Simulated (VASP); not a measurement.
A run of VASP 6.6.1:

The input INCAR:

```
ALGO = Normal
EDIFF = 1E-6
ENCUT = 520
GGA = PE
ISIF = 2
ISMEAR = -1
LASPH = True
LCHARG = False
LREAL = False
LWAVE = False
NBANDS = 38
NELM = 60
PREC = Accurate
SIGMA = 0.05
```

The input KPOINTS:

```
k-points
0
Gamma
  10 10 3
```

File POSCAR:

```
ScNbN
1.0
    3.1109744204      0.0000000000      0.0000000000
   -1.5554872102      2.6941828786      0.0000000000
    0.0000000000      0.0000000000     10.3571530000
Nb Sc N
2 2 2
Direct
    0.3352240000      0.6595070000      0.2496900000
    0.6815900000      0.3468120000      0.7579630000
   -0.0047360000     -0.0005540000      0.0044840000
    0.0030770000     -0.0096060000      0.4967040000
    0.3409200000      0.6815800000      0.6300610000
    0.6607080000      0.3202510000      0.3697890000
```

Potentials or basis: VASP PAW PBE potentials, release 64 (Nb_sv, Sc_sv, N).

Launch:

```console
$ cat potpaw_PBE.64/Nb_sv/POTCAR potpaw_PBE.64/Sc_sv/POTCAR potpaw_PBE.64/N/POTCAR > POTCAR
$ mpirun -np 1 vasp_std > vasp.out
```

Hardware: 1 thread of Intel(R) Xeon(R) 6975P-C (Granite Rapids) (shared host).

**Question.** Estimate the wall time of this run.

**Answer.** It took 3.9 min on 1 thread of Intel(R) Xeon(R) 6975P-C (Granite Rapids), with other jobs on the host, peak memory 0.53 GiB. Counts: scf iterations 16, k points 152.
